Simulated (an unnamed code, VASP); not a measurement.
## One calculation of Be7Br, two programs

```
Be Br
1.0
     0.00000    3.72155    3.72155
     3.72155    0.00000    3.72155
     3.72155    3.72155    0.00000
Be Br
7 1
Direct
  0.50000 0.00000 0.00000
  0.00000 0.50000 0.50000
  0.00000 0.50000 0.00000
  0.50000 0.00000 0.50000
  0.00000 0.00000 0.50000
  0.50000 0.50000 0.00000
  0.50000 0.50000 0.50000
  0.00000 0.00000 0.00000
```

Alike in both runs: task relaxation of cell and atoms; functional PBE; k mesh 4 × 4 × 4; occupations gaussian, width 0.1 eV; no spin polarisation.

|  | VASP | unnamed code |
| --- | --- | --- |
| version | VASP 6.6.1 | unnamed code |
| potentials or method | VASP PAW PBE potentials, release 64 (Be, Br) | scalar-relativistic, plane waves, PAW |
| plane-wave cutoff (eV) | 600 | 420 |
| valence electrons in the cell | 21 | 21 |

```csv
,VASP,unnamed code,unnamed code less VASP
"gap on the k mesh at the Fermi level, each at its own relaxed structure (eV)",none,none,-
relaxed volume (Å³/atom),10.65,10.60,-0.053
relaxed length of the cell vector where the two differ most in proportion (Å),4.939,4.931,-0.0082
```

A gap of «none» marks a metal or a gap that the smearing closes.

The k mesh is coarse, so the values compare programs but aren't converged. Noted on VASP's run: the volume moved by over 15 %.

Time and hardware:

- unnamed code: 3.2 s of wall time on 1 thread of an Intel Xeon 6975P-C (Granite Rapids), started by `dft run input.yaml --threads 1 --pin off --max-ram 2048MiB --backend cpu --events-out ev --progress --plain --runs-dir out`.

Each time is that of a single run on a shared host, so it is rough. The unnamed code's time covers its whole relaxation, of 5 steps. The unnamed code was a development build. These times show the scale of the cost.
